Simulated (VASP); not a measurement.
Here is a VASP 6.6.1 calculation.

INCAR

```
SYSTEM = ZrB2
  PREC = Accurate
  ENCUT = 420
  EDIFF = 1E-8
  ISMEAR = -1
  SIGMA = 0.05
  LREAL = .False.
  LASPH = .True.
  NELM = 120
  ALGO = Normal
  ISIF = 2
  LWAVE = .False.
  LCHARG = .False.
  GGA = PS
  LEFG = .True.
  NBANDS = 69
  GGA_COMPAT = .False.
```

The input KPOINTS:

```
Automatic mesh
0
Gamma
  7 7 5
  0 0 0
```

POSCAR

```
ZrB2
1.0
    4.7550000000      2.7453005300      0.0000000000
   -4.7550000000      2.7453005300      0.0000000000
    0.0000000000      0.0000000000      7.0660000000
Zr B
6 12
Direct
    0.0000000000      0.0000000000      0.0000000000
    0.0000000000      0.0000000000      0.5000000000
    0.3333333333      0.6666666667      0.0000000000
    0.3333333333      0.6666666667      0.5000000000
    0.6666666667      0.3333333333      0.0000000000
    0.6666666667      0.3333333333      0.5000000000
    0.3333333333      0.3333333334      0.2500000000
    0.3333333333      0.3333333334      0.7500000000
    0.6666666667      0.0000000000      0.2500000000
    0.6666666667      0.0000000000      0.7500000000
    0.0000000000      0.6666666667      0.2500000000
    0.0000000000      0.6666666667      0.7500000000
    0.3333333333      1.0000000000      0.2500000000
    0.3333333333      1.0000000000      0.7500000000
    0.6666666667      0.6666666666      0.2500000000
    0.6666666667      0.6666666666      0.7500000000
    0.0000000000      0.3333333333      0.2500000000
    0.0000000000      0.3333333333      0.7500000000
```

Potentials or basis: VASP PAW PBE potentials, release 64 (Zr_sv, B).

The run is started by

```bash
$ cat potpaw_PBE.64/Zr_sv/POTCAR potpaw_PBE.64/B/POTCAR > POTCAR
$ mpirun -np 1 vasp_std > vasp.out
```

Question: What does it give for the band gap on the k mesh?

Answer: Zero (bands 54 and 55 overlap by 0.91 eV).

Question: Estimate the pressure.

Answer: -3.8 GPa.

Electric field gradients, principal values (V/Å²):
```
atom    least   middle  greatest (by size)
1 Zr  -22.050  -22.051              44.101
2 Zr  -22.050  -22.051              44.101
3 Zr  -22.050  -22.051              44.101
4 Zr  -22.050  -22.051              44.101
5 Zr  -22.050  -22.051              44.101
6 Zr  -22.050  -22.051              44.101
 7 B   -0.940   -0.940               1.880
 8 B   -0.940   -0.940               1.880
 9 B   -0.940   -0.940               1.880
10 B   -0.940   -0.940               1.880
11 B   -0.940   -0.940               1.880
12 B   -0.940   -0.940               1.880
13 B   -0.940   -0.940               1.880
14 B   -0.940   -0.940               1.880
15 B   -0.940   -0.940               1.880
16 B   -0.940   -0.940               1.880
17 B   -0.940   -0.940               1.880
18 B   -0.940   -0.940               1.880
```

Caveat: the cell stands under tension; without QUAD_EFG the Cq values of the log hold for a quadrupole moment of 1 mb, not for the nuclei; the PAW data sets were made with another functional, which shifts forces and pressure a little.

The VASP run behind this (18 atoms in its input) took 4.6 min of wall time on one MPI rank of virtual AMD Turin. The host was shared with other jobs.
